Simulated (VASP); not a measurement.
The system is Mg7Te.

```
Mg Te
1.0
     0.00000    4.37899    4.37899
     4.37899    0.00000    4.37899
     4.37899    4.37899    0.00000
Mg Te
7 1
Direct
  0.50303 0.99697 0.99697
  0.99697 0.50303 0.50303
  0.99697 0.50303 0.99697
  0.50303 0.99697 0.50303
  0.99697 0.99697 0.50303
  0.50303 0.50303 0.99697
  0.50000 0.50000 0.50000
  0.25000 0.25000 0.25000
```

The cell was generated, and may not be a known phase.

| Item | Value |
| --- | --- |
| Program | VASP 6.6.1 |
| Task | relaxation of cell and atoms |
| Functional | PBE |
| Potentials or basis | VASP PAW PBE potentials, release 64 (Mg, Te) |
| Cutoff | 600 eV |
| k mesh | 3 × 3 × 3 |
| Occupations | gaussian, width 0.2 eV |
| Spin | no spin polarisation |

At the start: pressure 30.1 GPa; volume 20.99 Å³/atom.

Question: How do energy, volume and symmetry change on relaxing?

Answer: Over 7 steps the energy falls by 1120.6 meV/atom and the volume is 30.19 Å³/atom (+43.8 %); space group F-43m (No. 216, to 0.1 Å) before and after.

Step by step:
```csv
step,energy change (eV),largest force (eV/Å),pressure (GPa),volume (Å³)
1,0.0000,6.8955,30.13,167.94
2,-8.5310,0.2751,-2.61,283.34
3,-8.9300,0.3296,-0.16,244.63
4,-8.9388,0.2088,-0.67,249.83
5,-8.9388,0.2497,-0.50,247.97
6,-8.9590,0.1524,-0.15,244.60
7,-8.9651,0.0540,0.19,241.48
```

Final structure:
```
CELL_PARAMETERS angstrom
0.00000 4.94257 4.94257
4.94257 0.00000 4.94257
4.94257 4.94257 0.00000
ATOMIC_POSITIONS crystal
Mg 0.53455 0.96545 0.96545
Mg 0.96545 0.53455 0.53455
Mg 0.96545 0.53455 0.96545
Mg 0.53455 0.96545 0.53455
Mg 0.96545 0.96545 0.53455
Mg 0.53455 0.53455 0.96545
Mg 0.50000 0.50000 0.50000
Te 0.25000 0.25000 0.25000
```

Caveat: the k points lie up to 0.37 Å⁻¹ apart in the final cell, too coarse for converged energies and pressures of a metal; the volume moved by over 15 % at a fixed basis, so the end points are rough; the relaxation stopped at a loose force limit of 0.08 eV/Å, so its end isn't a converged minimum.

Cost: the PBE cell relaxation behind this (8 atoms in its input) needed 3.5 min of wall time on one MPI rank of Intel Xeon (Emerald Rapids). Command: `mpirun -np 1 vasp_std > vasp.out`. The host was shared, so the time is rough.
